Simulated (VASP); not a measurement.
Here is a VASP 6.6.1 calculation.

File INCAR:

```
SYSTEM = MgSe
PREC = Accurate
ENCUT = 660
EDIFF = 1E-8
ISMEAR = 0
SIGMA = 0.01
LREAL = .FALSE.
LASPH = .TRUE.
NELM = 120
ALGO = Normal
ISIF = 3
LWAVE = .FALSE.
LCHARG = .FALSE.
METAGGA = R2SCAN
LMIXTAU = .TRUE.
IBRION = 6
NFREE = 2
POTIM = 0.015
NSW = 1
GGA_COMPAT = .FALSE.
```

File KPOINTS:

```
regular mesh
0
G
  8 8 8
  0 0 0
```

POSCAR

```
MgSe
1.0
    0.0000000000      2.6570933825      2.6570933825
    2.6570933825      0.0000000000      2.6570933825
    2.6570933825      2.6570933825      0.0000000000
Mg Se
1 1
Direct
    0.0000000000      0.0000000000      0.0000000000
    0.5000000000      0.5000000000      0.5000000000
```

Potentials or basis: VASP PAW PBE potentials, release 64 (Mg, Se).

Command:

```console
$ cat potpaw_PBE.64/Mg/POTCAR potpaw_PBE.64/Se/POTCAR > POTCAR
$ mpirun -np 1 vasp_std > vasp.out
```

Predict the elastic constants C11, C12, C44.

185, 48, 54 GPa.

What does it give for the Voigt bulk modulus?

93 GPa.

Predict the highest phonon frequency at Γ, LO-TO splitting left out.

233 cm⁻¹.

Phonon frequencies in cm⁻¹ (negative: imaginary):
| q point | frequencies |
| --- | --- |
| (0.000, 0.000, 0.000) | -1 -1 -1 233 233 233 |

Pressure term: the cell is under a pressure of 6.6 GPa, the mean of the first three numbers on the first "in kB" line of OUTCAR. VASP's IBRION = 6 tables leave the pressure out of the nine constants of the upper-left block (C11, C12, …, C33). This is a convention, and it matters only for a stressed cell: the moduli and the test of stability need the slopes of stress against strain, which include it. So 6.6 GPa was added to those nine, and the others, such as C44, are unchanged. That makes C11 185 GPa in place of 178, and the Voigt bulk modulus 93 GPa in place of 87.

Caveat: the cell is under stress, which shifts elastic constants; the PAW data sets were made with another functional, which shifts forces and pressure a little.

The r2SCAN elastic-constant run behind this (2 atoms in its input) took 21 min of wall time on one MPI rank of Intel Xeon 6975P-C (Granite Rapids). The host was shared with other jobs.
